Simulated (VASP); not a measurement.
# Te2Pt in VASP: single point with PBE+D4

Aim: the single point of Te2Pt with PBE+D4.

All numbers are computed with VASP 6.6.1; they aren't measurements. Logs are shortened: lines on timing, memory, paths and dates and some standing lists are left out, and cuts for length are marked.

## Step 1: The cell of the first run

The cell holds a slab with vacuum, 3 atoms: a = 4.004 Å, b = 4.004 Å, c = 27.730 Å, α = 90.00°, β = 90.00°, γ = 120.00°.

## Step 2: Single point, PBE+D4

Contents of INCAR:

```
PREC = Accurate
ENCUT = 400
EDIFF = 1E-6
ISMEAR = 0
SIGMA = 0.04
LREAL = False
LASPH = True
NELM = 120
ALGO = Normal
ISIF = 2
LWAVE = False
LCHARG = False
LDIPOL = True
IDIPOL = 3
DIPOL = 0.5 0.5 0.322
GGA = PE
IVDW = 13
NBANDS = 18
GGA_COMPAT = False
NELMDL = -8
```

Contents of KPOINTS:

```
regular mesh
0
Gamma
  12 12 1
```

Contents of POSCAR:

```
Te2Pt
1.0
    4.0043998490      0.0000000000      0.0000000000
   -2.0021999245      3.4679119962      0.0000000000
    0.0000000000      0.0000000000     27.7300000000
Te Pt
2 1
Direct
    0.3333333333      0.6666666667      0.2721753490
    0.6666666667      0.3333333333      0.3721712893
    0.0000000000      0.0000000000      0.3223404114
```

Potentials or basis: VASP PAW PBE potentials, release 64 (Te, Pt).

Command:

```sh
> cat potpaw_PBE.64/Te/POTCAR potpaw_PBE.64/Pt/POTCAR > POTCAR
> mpirun -np 1 vasp_std > vasp.out
```

OUTCAR:

```text
PREC = Accurate
   ENCUT = 400
   EDIFF = 1E-6
   ISMEAR = 0
   LREAL = False
   LASPH = True
   NELM = 120
   ISIF = 2
   GGA = PE
   IVDW = 13
   NELMDL = -8

 ion  position               nearest neighbor table
   1  0.333  0.667  0.272-   3 2.70   3 2.70   3 2.70   2 3.61   2 3.61   2 3.61
   2  0.667  0.333  0.372-   3 2.69   3 2.69   3 2.69   1 3.61   1 3.61   1 3.61
   3  0.000  0.000  0.322-   2 2.69   2 2.69   2 2.69   1 2.70   1 2.70   1 2.70

  LATTYP: Found a hexagonal cell.
 ALAT       =     4.0043998490
 C/A-ratio  =     6.9248828902

  Lattice vectors:

 A1 = (   4.0043998490,   0.0000000000,   0.0000000000)
 A2 = (  -2.0021999245,   3.4679119962,   0.0000000000)
 A3 = (   0.0000000000,   0.0000000000,  27.7300000000)

Analysis of symmetry for initial positions (statically):
=====================================================================
 Subroutine PRICEL returns:
 Original cell was already a primitive cell.

 Routine SETGRP: Setting up the symmetry group for a
 hexagonal supercell.

 Subroutine GETGRP returns: Found  6 space group operations
 (whereof  6 operations were pure point group operations)
 out of a pool of 24 trial point group operations.

The static configuration has the point symmetry C_3v.

Analysis of symmetry for dynamics (positions and initial velocities):
=====================================================================
 Subroutine PRICEL returns:
 Original cell was already a primitive cell.

 Routine SETGRP: Setting up the symmetry group for a
 hexagonal supercell.

 Subroutine GETGRP returns: Found  6 space group operations
 (whereof  6 operations were pure point group operations)
 out of a pool of 24 trial point group operations.

The dynamic configuration has the point symmetry C_3v.

 Subroutine INISYM returns: Found  6 space group operations
 (whereof  6 operations are pure point group operations),
 and found     1 'primitive' translations

----------------------------------------------------------------------------------------

                                     Primitive cell

  volume of cell :     385.0839

  direct lattice vectors                    reciprocal lattice vectors
     4.004399849  0.000000000  0.000000000     0.249725312  0.144178976  0.000000000
    -2.002199925  3.467911996  0.000000000     0.000000000  0.288357952  0.000000000
     0.000000000  0.000000000 27.730000000     0.000000000  0.000000000  0.036062027

  length of vectors
     4.004399849  4.004399849 27.730000000     0.288357952  0.288357952  0.036062027

  position of ions in fractional coordinates (direct lattice)
     0.333333333  0.666666667  0.272175349
     0.666666667  0.333333333  0.372171289
     0.000000000  0.000000000  0.322340411

  ion indices of the primitive-cell ions
   primitive index   ion index
                 1           1
                 2           2
                 3           3

----------------------------------------------------------------------------------------

 KPOINTS: regular mesh

Automatic generation of k-mesh.
 Grid dimensions read from file:
 generate k-points for:   12   12    1

 Generating k-lattice:

  Cartesian coordinates                     Fractional coordinates (reciprocal lattice)
     0.020810443  0.012014915  0.000000000     0.083333333  0.000000000  0.000000000
     0.000000000  0.024029829  0.000000000     0.000000000  0.083333333  0.000000000
     0.000000000  0.000000000  0.036062027     0.000000000  0.000000000  1.000000000

  Length of vectors
     0.024029829  0.024029829  0.036062027

  Shift w.r.t. Gamma in fractional coordinates (k-lattice)
     0.000000000  0.000000000  0.000000000

 Subroutine IBZKPT returns following result:
 ===========================================

 Found     19 irreducible k-points:

 Following reciprocal coordinates:
            Coordinates               Weight
  0.000000  0.000000  0.000000      1.000000
  0.083333  0.000000  0.000000      6.000000
  0.166667  0.000000  0.000000      6.000000
  0.250000  0.000000  0.000000      6.000000
  0.333333 -0.000000  0.000000      6.000000
  0.416667  0.000000  0.000000      6.000000
[... 11 lines left out ...]
  0.333333  0.250000  0.000000     12.000000
  0.333333  0.333333  0.000000      2.000000
   k-points           NKPTS =     19   k-points in BZ     NKDIM =     19   number of bands    NBANDS=     18
   number of dos      NEDOS =    301   number of ions     NIONS =      3
   total plane-waves  NPLWV = 150528
   dimension x,y,z NGX =    28 NGY =   28 NGZ =  192
   dimension x,y,z NGXF=    56 NGYF=   56 NGZF=  384
   ions per type =               2   1
   NGX,Y,Z   is equivalent  to a cutoff of  11.62, 11.62, 11.51 a.u.
   NGXF,Y,Z  is equivalent  to a cutoff of  23.25, 23.25, 23.02 a.u.
 SYSTEM =  unknown system
   PREC   = accura    normal or accurate (medium, high low for compatibility)
   ISTART =      0    job   : 0-new  1-cont  2-samecut
   ICHARG =      2    charge: 1-file 2-atom 10-const
   ISPIN  =      1    spin polarized calculation?
   LNONCOLLINEAR =      F non collinear calculations
   LSORBIT =      F    spin-orbit coupling
   LASPH  =      T    aspherical Exc in radial PAW
   ENCUT  =  400.0 eV  29.40 Ry    5.42 a.u.   6.53  6.53 45.22*2*pi/ulx,y,z
   NELM   =    120;   NELMIN=  2; NELMDL= -8     # of ELM steps
   EDIFF  = 0.1E-05   stopping-criterion for ELM
   LREAL  =      F    real-space projection
   EDIFFG = 0.1E-04   stopping-criterion for IOM
   NSW    =      0    number of steps for IOM
   IBRION =     -1    ionic relax: 0-MD 1-quasi-New 2-CG
   NFREE  =      0    steps in history (QN), initial steepest desc. (CG)
   ISIF   =      2    stress and relaxation
   ISYM   =      2    0-nonsym 1-usesym 2-fastsym
   POTIM  = 0.5000    time-step for ionic-motion
   TEBEG  =    0.0;   TEEND  =   0.0 temperature during run
   PSTRESS=    0.0 pullay stress
   NELECT =      22.0000    total number of electrons
   NUPDOWN=      -1.0000    fix difference up-down
   EMIN   =  10.00;   EMAX   =-10.00  energy-range for DOS
   EFERMI =   0.00;   METHOD = LEGACY
   ISMEAR =     0;   SIGMA  =   0.04  broadening in eV -4-tet -1-fermi 0-gaus
   EFERMI_NEDOS =   21; number of points for ismear=-14 and -15
   IALGO  =     38    algorithm
   IMIX   =      4    mixing-type and parameters
     AMIX     =   0.40;   BMIX     =  1.00
     AMIX_MAG =   1.60;   BMIX_MAG =  1.00
  volume/ion in A,a.u.               =     128.36       866.22
  Fermi-wavevector in a.u.,A,eV,Ry     =   0.630518  1.191506  5.409031  0.397553
  Thomas-Fermi vector in A             =   1.693178
   LORBIT       =      0    0 simple, 1 ext, 2 COOP (PROOUT), +10 PAW based schemes
   GGA     = PE    functional components
   LHFCALC =     F    Hartree Fock is set to
   AEXX    =    0.0000 exact exchange contribution
   IVDW    =    13    specifies the selected vdW correction
   LEPSILON=     F    determine dielectric tensor
   LRPA    =     F    only Hartree local field effects (RPA)
 non-spin polarized calculation
 Gauss-broadening in eV      SIGMA  =   0.04
  energy-cutoff  :      400.00
  volume of cell :      385.08
 maximum number of plane-waves:      7073
 NGX is ok and might be reduce to    28
   NGX = 13   NGY = 13   NGZ = 91

 dipolmoment           0.000000      0.000000     -0.000045 electrons x Angstroem

 number of electron      22.0000001 magnetization

 dipolmoment           0.000000      0.000000      0.000283 electrons x Angstroem

 Free energy of the ion-electron system (eV)
  ---------------------------------------------------
  ext. energy  EPLUGINS =         0.00000000
  ---------------------------------------------------
  free energy    TOTEN  =       -13.48496572 eV

  energy without entropy =      -13.48496572  energy(sigma->0) =      -13.48496572

 E-fermi :  -2.0859     XC(G=0):  -2.5552

 val. band max:       -2.2853269104   @ k =   0.0000   0.0000   0.0000
 cond. band min:      -1.5123559088   @ k =   0.2500   0.2500   0.0000
 fundamental gap:      0.7729710015
 Fermi energy:        -2.0858912259

 k-point     1 :       0.0000    0.0000    0.0000
  band No.  band energies     occupation
      1     -15.1624      2.00000
      2     -13.1534      2.00000
      3      -7.3875      2.00000
      4      -7.3875      2.00000
      5      -7.3804      2.00000
      6      -5.6310      2.00000
[... 10 lines left out ...]
     17       2.4868      0.00000
     18       3.0283      0.00000

 k-point     2 :       0.0833    0.0000    0.0000
  band No.  band energies     occupation
      1     -15.0872      2.00000
      2     -13.1514      2.00000
      3      -7.4073      2.00000
      4      -7.3501      2.00000
      5      -7.3157      2.00000
      6      -5.6948      2.00000
[... 10 lines left out ...]
     17       2.5926      0.00000
     18       3.0675      0.00000

 k-point     3 :       0.1667    0.0000    0.0000
  band No.  band energies     occupation
      1     -14.8686      2.00000
      2     -13.1485      2.00000
      3      -7.4401      2.00000
      4      -7.2494      2.00000
      5      -7.1344      2.00000
      6      -5.9358      2.00000
[... 10 lines left out ...]
     17       2.8844      0.00000
     18       3.2083      0.00000

 k-point     4 :       0.2500    0.0000    0.0000
  band No.  band energies     occupation
      1     -14.5299      2.00000
      2     -13.1535      2.00000
      3      -7.4621      2.00000
      4      -7.1234      2.00000
      5      -6.9304      2.00000
      6      -6.3696      2.00000
[... 10 lines left out ...]
     17       3.3231      0.00000
     18       3.6139      0.00000

 k-point     5 :       0.3333   -0.0000    0.0000
  band No.  band energies     occupation
      1     -14.1186      2.00000
      2     -13.1789      2.00000
      3      -7.7245      2.00000
      4      -7.0306      2.00000
      5      -6.9620      2.00000
      6      -6.3405      2.00000
[... 10 lines left out ...]
     17       3.5483      0.00000
     18       3.9541      0.00000

 k-point     6 :       0.4167    0.0000    0.0000
  band No.  band energies     occupation
      1     -13.7169      2.00000
      2     -13.2466      2.00000
      3      -8.2485      2.00000
      4      -6.9961      2.00000
      5      -6.7287      2.00000
      6      -6.1637      2.00000
[... 10 lines left out ...]
     17       3.9799      0.00000
     18       4.6666      0.00000

 k-point     7 :       0.5000    0.0000    0.0000
  band No.  band energies     occupation
      1     -13.4589      2.00000
      2     -13.3663      2.00000
      3      -8.4794      2.00000
      4      -6.9913      2.00000
      5      -6.4193      2.00000
      6      -6.2794      2.00000
[... 10 lines left out ...]
     17       4.1068      0.00000
     18       4.9244      0.00000

 k-point     8 :       0.0833    0.0833    0.0000
  band No.  band energies     occupation
      1     -14.9402      2.00000
      2     -13.1489      2.00000
      3      -7.4276      2.00000
      4      -7.2865      2.00000
      5      -7.1927      2.00000
      6      -5.7929      2.00000
[... 10 lines left out ...]
     17       2.9332      0.00000
     18       2.9894      0.00000
[... 124 lines left out ...]
     17       4.1844      0.00000
     18       4.2636      0.00000

 k-point    15 :       0.3333    0.1667    0.0000
  band No.  band energies     occupation
      1     -13.6010      2.00000
      2     -13.2291      2.00000
      3      -8.0615      2.00000
      4      -7.1791      2.00000
      5      -6.6852      2.00000
      6      -6.1102      2.00000
[... 10 lines left out ...]
     17       4.5021      0.00000
     18       4.6629      0.00000

 k-point    16 :       0.4167    0.1667    0.0000
  band No.  band energies     occupation
      1     -13.3646      2.00000
      2     -13.3383      2.00000
      3      -8.2667      2.00000
      4      -7.1672      2.00000
      5      -6.5687      2.00000
      6      -6.0892      2.00000
[... 10 lines left out ...]
     17       4.4511      0.00000
     18       4.5114      0.00000

 k-point    17 :       0.2500    0.2500    0.0000
  band No.  band energies     occupation
      1     -13.6287      2.00000
      2     -13.2031      2.00000
      3      -7.8151      2.00000
      4      -7.2452      2.00000
      5      -6.8864      2.00000
      6      -6.1440      2.00000
[... 10 lines left out ...]
     17       4.8198      0.00000
     18       4.8485      0.00000

 k-point    18 :       0.3333    0.2500    0.0000
  band No.  band energies     occupation
      1     -13.3780      2.00000
      2     -13.2509      2.00000
      3      -8.0142      2.00000
      4      -7.2434      2.00000
      5      -6.9953      2.00000
      6      -6.0242      2.00000
[... 10 lines left out ...]
     17       4.8296      0.00000
     18       5.1671      0.00000

 k-point    19 :       0.3333    0.3333    0.0000
  band No.  band energies     occupation
      1     -13.2817      2.00000
      2     -13.2682      2.00000
      3      -7.9126      2.00000
      4      -7.2725      2.00000
      5      -7.2663      2.00000
      6      -5.9743      2.00000
[... 10 lines left out ...]
     17       4.9098      0.00000
     18       5.1350      0.00000

------------------------ aborting loop because EDIFF is reached ----------------------------------------

 vacuum level on the upper side and lower side of the slab       (xc-potential included)        -0.004        -0.007

  DFT-D4 for vdW energy calculation

  Edisp (eV):   -1.17446

  FORCE on cell =-STRESS in cart. coord.  units (eV):
  Direction    XX          YY          ZZ          XY          YZ          ZX
  --------------------------------------------------------------------------------------
  -------------------------------------------------------------------------------------
  Total      -0.69333    -0.69333     0.00638     0.00000    -0.00000     0.00000
  in kB      -2.88468    -2.88468     0.02654     0.00000    -0.00000     0.00000
  external pressure =       -1.91 kB  Pullay stress =        0.00 kB

 VOLUME and BASIS-vectors are now :
 -----------------------------------------------------------------------------
  energy-cutoff  :      400.00
  volume of cell :      385.08
      direct lattice vectors                 reciprocal lattice vectors
     4.004399849  0.000000000  0.000000000     0.249725312  0.144178976  0.000000000
    -2.002199925  3.467911996  0.000000000     0.000000000  0.288357952  0.000000000
     0.000000000  0.000000000 27.730000000     0.000000000  0.000000000  0.036062027

 POSITION                                       TOTAL-FORCE (eV/Angst)
 -----------------------------------------------------------------------------------
     -0.00000      2.31194      7.54742        -0.000000      0.000000      0.027251
      2.00220      1.15597     10.32031         0.000000     -0.000000      0.032625
      0.00000      0.00000      8.93850        -0.000000      0.000000     -0.059876
 -----------------------------------------------------------------------------------
    total drift:                               -0.000000      0.000000     -0.000297

  FREE ENERGIE OF THE ION-ELECTRON SYSTEM (eV)
  ---------------------------------------------------
  free  energy   TOTEN  =       -14.6594293912 eV

  energy  without entropy=      -14.6594293912  energy(sigma->0) =      -14.65942939

 vacuum level on the upper side and lower side of the slab         2.469         2.465
```

Run time: 3 min. Hardware: 1 thread of Intel Xeon 8481C, shared host; peak memory 0.42 GiB.

Results:

```yaml
Free_energy: -14.6594 eV
Largest_force: 0.060 eV/Å
Band_gap_on_the_k_mesh: 0.77 eV (least direct gap 1.20 eV)
Dispersion_energy_per_atom: -0.391 eV
```

Forces in eV/Å, atoms in the order of the input:
```
Te   0.000  0.000  0.027
Te   0.000  0.000  0.033
Pt   0.000  0.000 -0.060
```

Levels at points of the mesh, in eV from the valence-band top:
| k point | band 9 | band 10 | band 11 | band 12 | band 13 | band 14 |
| --- | --- | --- | --- | --- | --- | --- |
| (0.00, 0.00, 0.00) | -0.67 | 0.00 | 0.00 | 2.36 | 2.36 | 3.81 |
| (0.50, 0.00, 0.00) | -2.58 | -2.08 | -1.64 | 1.68 | 2.09 | 3.16 |

Caveat: spin-orbit coupling is left out, which moves the levels of the heavy elements.
